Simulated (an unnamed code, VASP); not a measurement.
Two plane-wave programs on TiN

```xyz
2
Lattice="0.0000 2.0860 2.0860 2.0860 0.0000 2.0860 2.0860 2.0860 0.0000" Properties=species:S:1:pos:R:3 pbc="T T T"
Ti    0.0000    0.0000    0.0000
N     2.0860    2.0860    2.0860
```

Alike in both runs: task relaxation of cell and atoms; functional LDA; k mesh 16 × 16 × 16; occupations fermi-dirac, width 0.15 eV; no spin polarisation.

```csv
,VASP,unnamed code
version,VASP 6.6.1,unnamed code
potentials or method,"VASP PAW LDA potentials, release 64 (Ti_sv, N), cutoff 600 eV","scalar-relativistic, plane waves, PAW"
valence electrons in the cell,17,17
```

```csv
,VASP,unnamed code,unnamed code less VASP
"gap on the k mesh at the Fermi level, each at its own relaxed structure (eV)",none,none,-
relaxed volume (Å³/atom),9.11,9.09,-0.028
relaxed cell length with the largest relative difference (Å),2.954,2.951,-0.0030
```

LDA's correlation is that of Perdew and Zunger in VASP and of Perdew and Wang (1992) in the unnamed code. A gap of «none» marks a metal or a gap that the smearing closes.

How long it took:

|  | VASP | unnamed code |
| --- | --- | --- |
| wall time | not given | 4.8 s |
| run on | 1 core | 4 threads |
| processor | AMD EPYC 7R13 | Arm Neoverse V1 |
| launch command | `mpirun -np 1 vasp_std > vasp.out` | `dft run input.yaml --threads 4 --pin off --max-ram 10240MiB --backend cpu --events-out ev --progress --plain --runs-dir out` |

Each time is that of a single run on a shared host, so it is rough. The unnamed code's time covers its whole relaxation, of 4 steps. The unnamed code was a development build. These times show the scale of the cost.
